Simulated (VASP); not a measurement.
Input of a VASP 6.6.1 run:

File INCAR:

```
SYSTEM = Tb2GeO
  ALGO = Normal
  EDIFF = 1E-6
  ENCUT = 600
  GGA = PE
  GGA_COMPAT = .False.
  ISIF = 2
  ISMEAR = 0
  LASPH = .True.
  LCHARG = .False.
  LMAXMIX = 6
  LREAL = .False.
  LWAVE = .False.
  NBANDS = 27
  NELM = 200
  PREC = Accurate
  SIGMA = 0.1
```

File KPOINTS:

```
k-points
0
Gamma
  8 8 10
  0 0 0
```

File POSCAR:

```
Tb2GeO
1.0
    4.6837987031      0.0000000000      0.0000000000
    0.0000000000      4.6837987031      0.0000000000
    0.0000000000      0.0000000000      3.8964590146
Tb Ge O
2 1 1
Direct
    0.5000000000      0.0000000000      0.5000000000
    0.0000000000      0.5000000000      0.5000000000
    0.5000000000      0.5000000000      0.0000000000
    0.0000000000      0.0000000000      0.5000000000
```

Potentials or basis: VASP PAW PBE potentials, release 64 (Tb_3, Ge_d, O), 4f in core.

Command:

```console
$ cat potpaw_PBE.64/Tb_3/POTCAR potpaw_PBE.64/Ge_d/POTCAR potpaw_PBE.64/O/POTCAR > POTCAR
$ mpirun -np 1 vasp_std > vasp.out
```

Task: What does it give for the pressure?

Result: 0.4 GPa.

Task: Predict the band gap on the k mesh.

Result: Zero (bands 19 and 20 overlap by 0.69 eV).

Stress tensor (GPa, compression positive):
```
0.53 0.00 0.00
0.00 0.53 0.00
0.00 0.00 0.21
```

Caveat: spin-orbit coupling is left out, which moves the levels of the heavy elements; the 4f electrons are frozen in the core, so they carry no moment and show no levels; the run has no spin polarisation. Spin polarisation is off, so any magnetic state and its effect on volume and gap are missing.

Time and hardware: the PBE single point behind this (4 atoms in its input) needed 88 s (wall time) on one MPI rank of Intel Xeon 6975P-C (Granite Rapids). The host was shared, so the time is rough.
